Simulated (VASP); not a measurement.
Wanted: the native input for a VASP 6.6.1 run.

```yaml
Task: single point
Functional: PBE
Potentials_or_basis: VASP PAW PBE potentials, release 64 (Mg_sv, O)
Cutoff: 750 eV
k_mesh: 8 × 8 × 8
Occupations: gaussian, width 0.02 eV
Spin: no spin polarisation
Dipole_correction: no
Mended: yes
Further_INCAR_settings: ALGO = Normal; EDIFF = 1e-06; NBANDS = 31
```

The structure of MgO2 lies in POSCAR:

```
MgO2
1.0
   -2.1539550839      2.1539550839      2.6296198852
    2.1539550839     -2.1539550839      2.6296198852
    2.1539550839      2.1539550839     -2.6296198852
Mg O
2 4
Direct
    0.2500000000      0.2500000000      0.0000000000
    0.7500000000      0.7500000000      0.0000000000
    0.1212442337      0.6212442337      0.7424884673
    0.6212442337      0.8787557663      0.5000000000
    0.8787557663      0.3787557663      0.2575115327
    0.3787557663      0.1212442337      0.5000000000
```

The input as run:

INCAR

```
SYSTEM = MgO2
ALGO     = Normal         ! electronic algorithm
EDIFF    = 1E-6           ! SCF threshold, eV
ENCUT    = 750            ! plane-wave cutoff, eV
GGA      = PE             ! functional
GGA_COMPAT= .False.      
ISIF     = 2              ! what is computed and relaxed
ISMEAR   = 0              ! smearing method
LASPH    = .True.         ! aspherical terms in the spheres
LCHARG   = .False.        ! write CHGCAR
LREAL    = .False.        ! projectors in reciprocal space
LWAVE    = .False.        ! write WAVECAR
NBANDS   = 31             ! bands
NELM     = 120            ! most SCF steps
PREC     = Accurate       ! precision mode
SIGMA    = 0.02           ! smearing width, eV
```

KPOINTS

```
k-points
0
Gamma
  8 8 8
  0 0 0
```

Potentials or basis: VASP PAW PBE potentials, release 64 (Mg_sv, O).

Launch:

```bash
$ cat potpaw_PBE.64/Mg_sv/POTCAR potpaw_PBE.64/O/POTCAR > POTCAR
$ mpirun -np 1 vasp_std > vasp.out
```

Results of the run:

```json
{
  "Pressure": "15.9 GPa",
  "Largest force": "0.124 eV/Å",
  "Band gap on the k mesh": "2.96 eV (least direct gap 3.83 eV)"
}
```

Caveat: the cell stands under pressure.

Wall time 2.4 min on 1 thread of Intel(R) Xeon(R) Platinum 8259CL CPU @ 2.50GHz (Skylake/Cascade Lake), with other jobs on the host, peak memory 0.27 GiB.
